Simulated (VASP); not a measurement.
# AlNi3 in VASP: notebook, part 4 of 4

VASP 6.6.1.

### Step 6. Single point, PBEsol, collinear spin, ferromagnetic start (uniaxial strain along a: +2.0 %, then relaxed in part)

INCAR reads:

```
  PREC = Accurate
  ENCUT = 520
  EDIFF = 1E-7
  ISMEAR = 0
  SIGMA = 0.1
  LREAL = F
  LASPH = T
  NELM = 150
  ALGO = Normal
  ISIF = 2
  LWAVE = F
  LCHARG = F
  ISPIN = 2
  MAGMOM = 0 0.28 0.28 0.28
  LORBIT = 11
  LMAXMIX = 4
  GGA = PS
  NBANDS = 28
```

KPOINTS reads:

```
Automatic mesh
0
Gamma
  14 14 14
```

POSCAR reads:

```
AlNi3
1.0
    3.5894741552      0.0000000000      0.0000000000
    0.0000000000      3.4932962620      0.0000000000
    0.0000000000      0.0000000000      3.4932962620
Al Ni
1 3
Direct
    0.0000000000      0.0000000000      0.0000000000
    0.0000000000      0.5000000000      0.5000000000
    0.5000000000      0.0000000000      0.5000000000
    0.5000000000      0.5000000000      0.0000000000
```

Potentials or basis: VASP PAW PBE potentials, release 64 (Al, Ni).

On the command line:

```console
cat potpaw_PBE.64/Al/POTCAR potpaw_PBE.64/Ni/POTCAR > POTCAR
mpirun -np 1 vasp_std > vasp.out
```

OUTCAR:

```text
PREC = Accurate
   ENCUT = 520
   EDIFF = 1E-7
   ISMEAR = 0
   LREAL = F
   LASPH = T
   NELM = 150
   ISIF = 2
   ISPIN = 2
   LORBIT = 11
   GGA = PS

 ion  position               nearest neighbor table
   1  0.000  0.000  0.000-   2 2.47   2 2.47   2 2.47   2 2.47   3 2.50   4 2.50   4 2.50   3 2.50
                             3 2.50   4 2.50   3 2.50   4 2.50
   2  0.000  0.500  0.500-   1 2.47   1 2.47   1 2.47   1 2.47   4 2.50   4 2.50   3 2.50   3 2.50
                             3 2.50   4 2.50   4 2.50   3 2.50
   3  0.500  0.000  0.500-   4 2.47   4 2.47   4 2.47   4 2.47   2 2.50   2 2.50   1 2.50   1 2.50
                             1 2.50   2 2.50   1 2.50   2 2.50
   4  0.500  0.500  0.000-   3 2.47   3 2.47   3 2.47   3 2.47   2 2.50   1 2.50   1 2.50   2 2.50
                             1 2.50   2 2.50   2 2.50   1 2.50

  LATTYP: Found a simple tetragonal cell.
 ALAT       =     3.4932962620
 C/A-ratio  =     1.0275321318

  Lattice vectors:

 A1 = (   0.0000000000,   3.4932962620,   0.0000000000)
 A2 = (   0.0000000000,   0.0000000000,   3.4932962620)
 A3 = (   3.5894741552,   0.0000000000,   0.0000000000)

Analysis of symmetry for initial positions (statically):
=====================================================================
 Subroutine PRICEL returns:
 Original cell was already a primitive cell.

 Routine SETGRP: Setting up the symmetry group for a
 simple tetragonal supercell.

 Subroutine GETGRP returns: Found 16 space group operations
 (whereof 16 operations were pure point group operations)
 out of a pool of 16 trial point group operations.

The static configuration has the point symmetry D_4h.

Analysis of symmetry for dynamics (positions and initial velocities):
=====================================================================
 Subroutine PRICEL returns:
 Original cell was already a primitive cell.

 Routine SETGRP: Setting up the symmetry group for a
 simple tetragonal supercell.
[... 169 lines left out ...]

  energy without entropy =      -24.27453061  energy(sigma->0) =      -24.28365752

 E-fermi :   9.7427     XC(G=0): -12.9939

 val. band max:        9.7417920675   @ k =   0.2143   0.4286   0.1429
 cond. band min:       9.7440524800   @ k =   0.2857   0.4286   0.2143
 fundamental gap:      0.0022604125
 Fermi energy:         9.7426840670

 spin component 1

 k-point     1 :       0.0000    0.0000    0.0000
  band No.  band energies     occupation
      1      -0.4208      1.00000
      2       5.2748      1.00000
      3       5.9373      1.00000
      4       5.9836      1.00000
      5       6.3313      1.00000
      6       6.3313      1.00000
[... 733 lines left out ...]
     27      24.7193      0.00000
     28      25.5829      0.00000

 [... further k-points ...]

 spin component 2

 k-point     1 :       0.0000    0.0000    0.0000
  band No.  band energies     occupation
      1      -0.4394      1.00000
      2       5.3612      1.00000
      3       6.0788      1.00000
      4       6.1207      1.00000
      5       6.5770      1.00000
      6       6.5770      1.00000
[... 733 lines left out ...]
     27      24.7219      0.00000
     28      25.6214      0.00000

 [... further k-points ...]

------------------------ aborting loop because EDIFF is reached ----------------------------------------

  FORCE on cell =-STRESS in cart. coord.  units (eV):
  Direction    XX          YY          ZZ          XY          YZ          ZX
  --------------------------------------------------------------------------------------
  -------------------------------------------------------------------------------------
  Total       -0.7662550      0.0242747      0.0242747      0.0000000      0.0000000     -0.0000000
  in kB      -28.0273632      0.8878960      0.8878960      0.0000000      0.0000000     -0.0000000
  external PRESSURE =      -8.7505238 kB  Pullay stress =       0.0000000 kB

 VOLUME and BASIS-vectors are now :
 -----------------------------------------------------------------------------
  energy-cutoff  :      520.00
  volume of cell :       43.80
      direct lattice vectors                 reciprocal lattice vectors
     3.589474155  0.000000000  0.000000000     0.278592339  0.000000000  0.000000000
     0.000000000  3.493296262  0.000000000     0.000000000  0.286262580  0.000000000
     0.000000000  0.000000000  3.493296262     0.000000000  0.000000000  0.286262580

 POSITION                                       TOTAL-FORCE (eV/Angst)
 -----------------------------------------------------------------------------------
      0.00000      0.00000      0.00000         0.000000      0.000000      0.000000
      0.00000      1.74665      1.74665         0.000000      0.000000      0.000000
      1.79474      0.00000      1.74665         0.000000      0.000000      0.000000
      1.79474      1.74665      0.00000         0.000000      0.000000      0.000000
 -----------------------------------------------------------------------------------
    total drift:                                0.000000      0.000000      0.000000

  FREE ENERGIE OF THE ION-ELECTRON SYSTEM (eV)
  ---------------------------------------------------
  free  energy   TOTEN  =       -24.2927844308 eV

  energy  without entropy=      -24.2745306056  energy(sigma->0) =      -24.28365752

 total charge

# of ion       s       p       d       tot
------------------------------------------
    1        0.409   0.404   0.000   0.813
    2        0.510   0.548   8.401   9.459
    3        0.509   0.547   8.393   9.450
    4        0.509   0.547   8.393   9.450
--------------------------------------------------
tot          1.938   2.046  25.187  29.171

 magnetization (x)

# of ion       s       p       d       tot
------------------------------------------
    1       -0.000  -0.007   0.000  -0.008
    2       -0.003  -0.008   0.235   0.224
    3       -0.003  -0.008   0.243   0.233
    4       -0.003  -0.008   0.243   0.233
--------------------------------------------------
tot         -0.008  -0.030   0.720   0.682
```

Run time: 20 min. Hardware: 1 thread of Oxide Virtual Turin-like, shared host; peak memory 0.52 GiB.

What came out:

```
Free energy                                           : -24.2928 eV
Pressure                                              : -0.9 GPa
Net moment                                            : 0.65 μB per cell
Site moments                                          : Al -0.01; Ni +0.22, +0.23 (each value once) μB
Valence electrons inside the program's atomic spheres : Al 0.81; Ni 9.46, 9.45 (each value once)
```

Caveat: the cell differs from its parent crystal (uniaxial strain along a: +2.0 %, then relaxed in part); the PAW data sets were made with another functional, which shifts forces and pressure a little.

### Step 7. Summary

```csv
cell,k mesh,gap on the mesh (eV),pressure (GPa),moment (μB)
"a = 3.477 Å, 4 atoms",12 × 12 × 12,none,8.0,0.63
"a = 3.502 Å, 4 atoms",12 × 12 × 12,none,3.1,0.65
"a = 3.537 Å, 4 atoms",12 × 12 × 12,none,-2.8,0.67
"a = 3.449, b = 3.449, c = 3.605 Å, 4 atoms",14 × 14 × 14,none,3.6,0.60
"a = 3.589, b = 3.493, c = 3.493 Å, 4 atoms",14 × 14 × 14,none,-0.9,0.65
```

Alike in all rows: task single point; level PBEsol; potentials or basis VASP PAW PBE potentials, release 64 (Al, Ni); spin collinear, ferromagnetic start; cutoff (eV) 520; smearing gaussian 0.1 eV.

Caveats: the PAW data sets were made with another functional, which shifts forces and pressure a little; the cell stands under pressure (at least some runs); the stress differs along the axes, from 0 to 5 GPa (at least some runs).

Total energies depend on the potentials used, so only differences within one code and one set of settings carry meaning.
